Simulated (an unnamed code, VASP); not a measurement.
## LiF: VASP beside the unnamed code

The input INCAR:

```
  PREC = Accurate
  ENCUT = 520
  EDIFF = 1E-6
  ISMEAR = 0
  SIGMA = 0.05
  LREAL = F
  LASPH = T
  NELM = 80
  ALGO = Normal
  ISIF = 2
  LWAVE = F
  LCHARG = F
  NBANDS = 18
```

KPOINTS

```
Automatic mesh
0
Gamma
  9 9 6
```

The input POSCAR:

```
LiF
1.0
    2.8600305130      0.0000000000      0.0000000000
   -1.4300152565      2.4768590799      0.0000000000
    0.0000000000      0.0000000000      4.7273444350
Li F
2 2
Direct
    0.3333333333      0.6666666667      0.3839784076
    0.6666666667      0.3333333333      0.8839784076
    0.3333333333      0.6666666667      0.9910195924
    0.6666666667      0.3333333333      0.4910195924
```

Input for the unnamed code:

```yaml
crystal:
  lattice:
    - [2.860030513, 0.0, 0.0]
    - [-1.4300152565, 2.4768590799, 0.0]
    - [0.0, 0.0, 4.727344435]
  atoms:
    - { symbol: Li, position: [0.3333333333, 0.6666666667, 0.3839784076] }
    - { symbol: Li, position: [0.6666666667, 0.3333333333, 0.8839784076] }
    - { symbol: F, position: [0.3333333333, 0.6666666667, 0.9910195924] }
    - { symbol: F, position: [0.6666666667, 0.3333333333, 0.4910195924] }
basis:
  ecutwfc: 520.0
kpoints:
  mp_grid: { grid: [9, 9, 6] }
hamiltonian:
  xc: lda
scf:
  occupations: { method: gaussian, width: 0.05 }
output:
  forces: true
  stress: true
  eigenvalues: true
```

Alike in both runs: task single point; functional LDA; k mesh 9 × 9 × 6; occupations gaussian, width 0.05 eV; no spin polarisation.

|  | VASP | unnamed code |
| --- | --- | --- |
| version | VASP 6.6.1 | unnamed code |
| potentials or method | VASP PAW LDA potentials, release 64 (Li_sv, F) | scalar-relativistic, plane waves, PAW |
| plane-wave cutoff (eV) | 520 | 520 |
| valence electrons in the cell | 20 | 20 |

|  | VASP | unnamed code | unnamed code less VASP |
| --- | --- | --- | --- |
| gap on the k mesh at the Fermi level (eV) | 8.50 | 8.52 | +0.017 |
| least direct gap on the mesh (eV) | 8.50 | 8.52 | +0.017 |
| rms of the force components (eV/Å) | 0.234 | 0.231 | -0.0029 |

LDA's correlation is that of Perdew and Zunger in VASP and of Perdew and Wang (1992) in the unnamed code. Atom by atom the forces differ by 0.003 eV/Å (rms over components).

Noted on VASP's run: the cutoff is under 1.25 times that of the potentials, so the pressure is a little rough.

How long it took:

- unnamed code: 0.75 s of wall time on 1 thread of an AMD EPYC 9R45 (Zen 5), started by `dft run input.yaml --threads 1 --pin off --max-ram 2048MiB --backend cpu --events-out ev --progress --plain --runs-dir out`.

Each run was timed once on a shared host, so it is rough. A run may also have computed things that aren't shown. The unnamed code was a development build. These times show the scale of the cost.
